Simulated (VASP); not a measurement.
Here is a VASP 6.6.1 calculation.

Contents of INCAR:

```
SYSTEM = ZrO2
ALGO = Normal ; EDIFF = 1E-6
ENCUT = 600 ; GGA = PS
GGA_COMPAT = .False. ; ISIF = 2
ISMEAR = 0 ; LASPH = .True.
LCHARG = .False. ; LREAL = .False.
LWAVE = .False. ; NBANDS = 19
NELM = 120 ; PREC = Accurate
SIGMA = 0.05
```

Contents of KPOINTS:

```
k-points
0
Gamma
  8 8 8
  0 0 0
```

Contents of POSCAR:

```
ZrO2
1.0
    0.0000000000      2.5321097287      2.5321097287
    2.5321097287      0.0000000000      2.5321097287
    2.5321097287      2.5321097287      0.0000000000
Zr O
1 2
Direct
   -0.0034770400      0.0034770400      0.0034770400
    0.2449844196      0.2251590544      0.2550155804
    0.7748409456      0.7550155804      0.7251590544
```

Potentials or basis: VASP PAW PBE potentials, release 64 (Zr_sv, O).

The run is started by

```console
$ cat potpaw_PBE.64/Zr_sv/POTCAR potpaw_PBE.64/O/POTCAR > POTCAR
$ mpirun -np 1 vasp_std > vasp.out
```

Question: Predict the band gap on the k mesh.

Answer: 3.24 eV, indirect (least direct gap 3.62 eV).

Question: Estimate the largest force.

Answer: 1.493 eV/Å.

Question: Estimate the pressure.

Answer: 2.0 GPa.

Forces in eV/Å, atoms in the order of the input:
```
Zr  -0.398 -0.231  0.000
O    0.199  0.115  1.475
O    0.199  0.115 -1.475
```

Caveat: the cell differs from its parent crystal (mode 4 frozen in at -0.050 Å and mode 9 at -0.076 Å (largest displacements)); the PAW data sets were made with another functional, which shifts forces and pressure a little. A k mesh can miss the band edges.

The PBEsol single point behind this (3 atoms in its input) needed 52 s of wall time on one MPI rank of Intel Xeon 6975P-C (Granite Rapids). The host was shared with other jobs, which can slow a run.
